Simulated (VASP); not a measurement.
Wanted: the native input for a VASP 6.6.1 run.

```yaml
Task: single point
Functional: LDA
Potentials_or_basis: VASP PAW LDA potentials, release 64 (Mg, Ti_sv)
Cutoff: 520 eV
k_mesh: 13 × 13 × 6
Occupations: fermi-dirac, width 0.03 eV
Spin: collinear spin, zero start
Starting_moments: "[0.0, 0.0] μB"
Fixed_moment: 0 μB
Dipole_correction: no
Further_INCAR_settings: ALGO = Normal; EDIFF = 1e-06; NBANDS = 18
```

The structure of MgTi lies in POSCAR:

```
MgTi
1.0
    2.8943431265      0.0000000000      0.0000000000
   -1.4471715632      2.5065746748      0.0000000000
    0.0000000000      0.0000000000      5.2589210000
Mg Ti
1 1
Direct
    0.0000000000      0.0000000000      0.0000000000
    0.6666666667      0.3333333333      0.5000000000
```

One way to write it, as run:

INCAR

```
SYSTEM = MgTi
PREC = Accurate
ENCUT = 520
EDIFF = 1E-6
ISMEAR = -1
SIGMA = 0.03
LREAL = .False.
LASPH = .True.
NELM = 150
ALGO = Normal
ISIF = 2
LWAVE = .False.
LCHARG = .False.
ISPIN = 2
MAGMOM = 0 0
LORBIT = 11
NUPDOWN = 0.0
LMAXMIX = 4
GGA = CA
NBANDS = 18
```

KPOINTS

```
regular mesh
0
Gamma
  13 13 6
  0 0 0
```

Potentials or basis: VASP PAW LDA potentials, release 64 (Mg, Ti_sv).

The run is started by

```console
$ cat potpaw_LDA.64/Mg/POTCAR potpaw_LDA.64/Ti_sv/POTCAR > POTCAR
$ mpirun -np 1 vasp_std > vasp.out
```

It gave:

The pressure is -5.5 GPa. The net moment is 0.00 μB per cell and the valence electrons inside the program's atomic spheres are Mg 0.42; Ti 10.23.

Caveat: the cell stands under tension; the total moment is fixed, so each spin has its own Fermi level.

Wall time 72 s on 1 thread of Intel Xeon 8259CL (shared host), peak memory 0.22 GiB.
